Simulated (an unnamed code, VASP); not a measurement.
**One calculation of MgSnSb2, two programs**

POSCAR

```
MgSnSb2
1.0
    4.6004806352      0.0000000000      0.0000000000
    0.0000000000      4.6004806352      0.0000000000
    0.0000000000      0.0000000000      6.5552383774
Mg Sb Sn
1 2 1
Direct
    0.0000000000      0.0000000000      0.0000000000
    0.0000000000      0.5000000000      0.2428810299
    0.5000000000      0.0000000000      0.7571189701
    0.5000000000      0.5000000000      0.5000000000
```

File INCAR.step1:

```
SYSTEM = MgSnSb2
PREC = Accurate ; ENCUT = 520
ISMEAR = -1 ; SIGMA = 0.02
LREAL = .False. ; LASPH = .True.
NELM = 100 ; NBANDS = 21
GGA = PE ; ALGO = Normal
EDIFF = 1E-4 ; LWAVE = .True.
LCHARG = .False.
```

INCAR.step2

```
SYSTEM = MgSnSb2
PREC = Accurate ; ENCUT = 520
EDIFF = 1E-7 ; ISMEAR = -1
SIGMA = 0.02 ; LREAL = .False.
LASPH = .True. ; NELM = 100
ALGO = Normal ; ISIF = 2
LWAVE = .False. ; LCHARG = .False.
METAGGA = R2SCAN ; LMIXTAU = .True.
NBANDS = 21 ; ISTART = 1
```

KPOINTS

```
Automatic mesh
0
Gamma
  4 4 4
  0 0 0
```

Input for the unnamed code:

```yaml
crystal:
  lattice:
    - [4.6004806352, 0.0, 0.0]
    - [0.0, 4.6004806352, 0.0]
    - [0.0, 0.0, 6.5552383774]
  atoms:
    - { symbol: Mg, position: [0.0, 0.0, 0.0] }
    - { symbol: Sb, position: [0.0, 0.5, 0.2428810299] }
    - { symbol: Sn, position: [0.5, 0.5, 0.5] }
    - { symbol: Sb, position: [0.5, 0.0, 0.7571189701] }
kpoints:
  mp_grid: { grid: [4, 4, 4] }
hamiltonian:
  xc: r2scan
scf:
  occupations: { method: fermi_dirac, width: 0.02 }
  n_extra_bands: 5
output:
  forces: true
  stress: true
  eigenvalues: true
```

Alike in both runs: task single point; functional r2SCAN; k mesh 4 × 4 × 4; occupations fermi-dirac, width 0.02 eV; no spin polarisation.

```csv
,VASP,unnamed code
version,VASP 6.6.1,unnamed code
potentials or method,"VASP PAW PBE potentials, release 64 (Mg, Sb, Sn_d)","plane waves, PAW"
plane-wave cutoff (eV),520,500
valence electrons in the cell,26,54
```

```tsv
	VASP	unnamed code	unnamed code less VASP
pressure (GPa)	0.1	0.1	-0.04
rms of the force components (eV/Å)	0.004	0.005	+0.0009
```

VASP's potentials were made for PBE, not for r2SCAN. With one functional, cell and mesh, what is left measures potentials, basis and numerics. VASP's potentials hold 26 valence electrons a cell and the unnamed code's 54, so a difference there can come from the potentials and not from the codes.

Neither program's run includes spin-orbit coupling.

How long it took:

- unnamed code: 8.7 s of wall time on 4 threads of an Arm Neoverse N1, started by `dft run input.yaml --threads 4 --pin off --max-ram 3686MiB --backend cpu --events-out ev --progress --plain --runs-dir out`.

Each time is that of a single run on a host shared with other jobs, which can slow it. A run may also have computed things that aren't shown. The unnamed code was a development build. These times show the scale of the cost.
